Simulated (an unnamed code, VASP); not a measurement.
## Two plane-wave programs on PF2

```
P F
1.0
     0.00000    3.53931    3.53931
     3.53931    0.00000    3.53931
     3.53931    3.53931    0.00000
P F
2 4
Direct
  0.00000 0.00000 0.00000
  0.25000 0.25000 0.25000
  0.62500 0.62500 0.62500
  0.12500 0.62500 0.62500
  0.62500 0.62500 0.12500
  0.62500 0.12500 0.62500
```

Change from the starting cell: species swapped into the YbNi2 type (Fd-3m, No. 227).

Alike in both runs: task single point; functional PBE; dispersion D3(BJ); k mesh 4 × 4 × 4; occupations gaussian, width 0.1 eV; collinear spin.

|  | VASP | unnamed code |
| --- | --- | --- |
| version | VASP 6.6.1 | unnamed code |
| potentials or method | VASP PAW PBE potentials, release 64 (P, F) | scalar-relativistic, plane waves, PAW |
| plane-wave cutoff (eV) | 520 | 420 |
| valence electrons in the cell | 38 | 38 |

|  | VASP | unnamed code | unnamed code less VASP |
| --- | --- | --- | --- |
| gap on the k mesh at the Fermi level (eV) | none | none | - |
| pressure (GPa) | -14.9 | -14.6 | +0.25 |
| net moment per atom (μB) | 0.40 | 0.40 | 0.000 |
| size of the moment on the site where the two differ most (μB) | 0.14 | 0.22 | +0.082 |

Site moments also hang on the region over which each program counts them. A gap of «none» marks a metal or a gap that the smearing closes.

The k mesh is coarse, so the values compare programs but aren't converged.

Run times:

- unnamed code: 6.8 s of wall time on 1 thread of an Intel Xeon at 2.7 GHz, started by `dft run input.yaml --threads 1 --pin off --max-ram 2560MiB --backend cpu --events-out ev --progress --plain --runs-dir out`.

Each run was timed once on a shared host, so it is rough. A run may also have computed things that aren't shown. The unnamed code was a development build.
